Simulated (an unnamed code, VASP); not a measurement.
## SnH2: VASP beside the unnamed code

```
Sn H
1.0
     0.00000    2.65451    2.65451
     2.65451    0.00000    2.65451
     2.65451    2.65451    0.00000
Sn H
1 2
Direct
  0.00000 0.00000 0.00000
  0.25000 0.25000 0.25000
  0.75000 0.75000 0.75000
```

Alike in both runs: task single point; functional PBEsol; k mesh 3 × 3 × 3; occupations fermi-dirac, width 0.02 eV; no spin polarisation.

```csv
,VASP,unnamed code
version,VASP 6.6.1,unnamed code
potentials or method,"VASP PAW PBE potentials, release 64 (Sn_d, H)",plane waves
plane-wave cutoff (eV),500,420
valence electrons in the cell,16,16
```

|  | VASP | unnamed code | unnamed code less VASP |
| --- | --- | --- | --- |
| pressure (GPa) | 4.5 | 4.7 | +0.19 |

VASP's potentials were made for PBE, not for PBEsol.

The k mesh is coarse, so the values compare programs but aren't converged.

Run times:

|  | VASP | unnamed code |
| --- | --- | --- |
| wall time | not given | 0.48 s |
| run on | 1 core | 4 threads |
| processor | Intel Xeon 8481C | Arm Neoverse N1 |
| launch command | `mpirun -np 1 vasp_std > vasp.out` | `dft run input.yaml --threads 4 --pin off --max-ram 3686MiB --backend cpu --events-out ev --progress --plain --runs-dir out` |

Each time is that of a single run on a shared host, so it is rough. A run may also have computed things that aren't shown. The unnamed code was a development build.
